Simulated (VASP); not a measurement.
The system is CaCd3F8.

```xyz
12
Lattice="3.8845 -5.4900 0.0000 3.8845 5.4900 0.0000 0.0000 0.0000 3.8798" Properties=species:S:1:pos:R:3 pbc="T T T"
Cd    1.9423    2.7450    0.0000
Cd    3.8845    0.0000    1.9399
Cd    1.9423   -2.7450    0.0000
F     1.9437   -1.3712    1.9399
F     1.9437    1.3712    1.9399
F     3.8845   -4.1176    0.0000
F     3.8845   -1.3716    0.0000
F     3.8845    1.3716    0.0000
F     3.8845    4.1176    0.0000
F     5.8254   -1.3712    1.9399
F     5.8254    1.3712    1.9399
Ca    0.0000    0.0000    1.9399
```

```yaml
Program: VASP 6.6.1
Task: relaxation of cell and atoms
Functional: r2SCAN
Potentials_or_basis: VASP PAW PBE potentials, release 64 (Cd, F, Ca_sv)
Cutoff: 600 eV
k_mesh: 4 × 4 × 6
Occupations: fermi-dirac, width 0.02 eV
Spin: no spin polarisation
```

At the start: pressure -4.2 GPa; volume 13.79 Å³/atom.

Question: Where does the relaxation end?

Answer: Over 7 steps the energy falls by 7.9 meV/atom and the volume is 13.21 Å³/atom (-4.2 %); space group Cmmm (No. 65, to 0.1 Å) before and after.

The path:
```csv
step,energy change (eV),largest force (eV/Å),pressure (GPa),volume (Å³)
1,0.0000,0.0801,-4.17,165.48
2,-0.0900,0.0151,1.06,157.03
3,-0.0949,0.0287,0.02,158.52
4,-0.0949,0.0299,-0.08,158.66
5,-0.0950,0.0168,-0.08,158.67
6,-0.0951,0.0040,-0.08,158.68
7,-0.0951,0.0015,0.04,158.49
```

Final structure:
```yaml
crystal:
  lattice:
    - [3.82894, -5.41189, 0.00000]
    - [3.82894, 5.41189, 0.00000]
    - [0.00000, 0.00000, 3.82436]
  atoms:
    - { symbol: Cd, position: [0.00000, 0.50000, 0.00000] }
    - { symbol: Cd, position: [0.50000, 0.50000, 0.50000] }
    - { symbol: Cd, position: [0.50000, 0.00000, 0.00000] }
    - { symbol: F, position: [0.37590, 0.12567, 0.50000] }
    - { symbol: F, position: [0.12567, 0.37590, 0.50000] }
    - { symbol: F, position: [0.87444, 0.12556, 0.00000] }
    - { symbol: F, position: [0.62490, 0.37510, 0.00000] }
    - { symbol: F, position: [0.37510, 0.62490, 0.00000] }
    - { symbol: F, position: [0.12556, 0.87444, 0.00000] }
    - { symbol: F, position: [0.87433, 0.62410, 0.50000] }
    - { symbol: F, position: [0.62410, 0.87433, 0.50000] }
    - { symbol: Ca, position: [0.00000, 0.00000, 0.50000] }
```

Caveat: the PAW data sets were made with another functional, which shifts forces and pressure a little.

Cost: the r2SCAN cell relaxation behind this (12 atoms in its input) needed 5.8 min on one NVIDIA H100 GPU, with one MPI rank of Intel Xeon 8481C. Launch command: `mpirun -np 1 vasp_std > vasp.out`. The host was shared, so the time is rough.
